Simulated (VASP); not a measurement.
Set up this calculation in VASP 6.6.1, as the native input.

- Task: single point
- Functional: PBE
- Potentials or basis: VASP PAW PBE potentials, release 64 (Be, Cd, S)
- Cutoff: 600 eV
- k mesh: 3 × 3 × 2
- Occupations: gaussian, width 0.15 eV
- Spin: no spin polarisation
- Dipole correction: no
- Further INCAR settings: ALGO = Normal; EDIFF = 1e-06; NBANDS = 31

The structure of BeCd2S3 lies in POSCAR:

```
BeCd2S3
1.0
    3.6489466665     -3.6487868661      0.0000000000
    3.6489466665      3.6487868661      0.0000000000
    0.0000000000      0.0000000000      7.5823713226
Be Cd S
1 2 3
Direct
    0.5000000000      0.5000000000      0.5000000000
    0.0000000000      0.5000000000      0.5000000000
    0.5000000000      0.0000000000      0.5000000000
    0.5000000000      0.5000000000      0.7422048321
    0.5000000000      0.5000000000      0.2577951679
    0.0000000000      0.0000000000      0.5000000000
```

The cell was generated, and may not be a known phase.

The input as run:

INCAR

```
PREC = Accurate
ENCUT = 600
EDIFF = 1E-6
ISMEAR = 0
SIGMA = 0.15
LREAL = False
LASPH = True
NELM = 120
ALGO = Normal
ISIF = 2
LWAVE = False
LCHARG = False
GGA = PE
NBANDS = 31
GGA_COMPAT = False
```

KPOINTS

```
Automatic mesh
0
Gamma
  3 3 2
```

Potentials or basis: VASP PAW PBE potentials, release 64 (Be, Cd, S).

Run with:

```sh
$ cat potpaw_PBE.64/Be/POTCAR potpaw_PBE.64/Cd/POTCAR potpaw_PBE.64/S/POTCAR > POTCAR
$ mpirun -np 1 vasp_std > vasp.out
```

It gave:

- Pressure: 0.1 GPa
- Largest force: 0.036 eV/Å
- Band gap on the k mesh: 0.32 eV (least direct gap 0.51 eV)

Caveat: semilocal functionals underestimate gaps, and a narrow one can read as zero.

It took 2.5 min on 1 thread of Intel Xeon 8259CL, on a shared host, peak memory 0.35 GiB.
